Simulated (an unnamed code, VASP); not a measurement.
# AlAs: VASP beside the unnamed code

```xyz
2
Lattice="0.0000 2.8491 2.8491 2.8491 0.0000 2.8491 2.8491 2.8491 0.0000" Properties=species:S:1:pos:R:3 pbc="T T T"
Al    0.0000    0.0000    0.0000
As    4.2737    4.2737    4.2737
```

Change from the starting cell: volume scaled by 1.02.

Alike in both runs: task single point; functional PBE; k mesh 10 × 10 × 10; occupations fermi-dirac, width 0.05 eV; no spin polarisation.

|  | VASP | unnamed code |
| --- | --- | --- |
| version | VASP 6.6.1 | unnamed code |
| potentials or method | VASP PAW PBE potentials, release 64 (Al, As), cutoff 500 eV | all-electron LAPW, scalar-relativistic |

The unnamed code gave:

```
pressure (GPa) : 1.1
```

**Question.** What did VASP give for the same quantities?

**Answer.** Pressure (GPa): 1.3.

The unnamed code ran all-electron here, and VASP with PAW potentials.
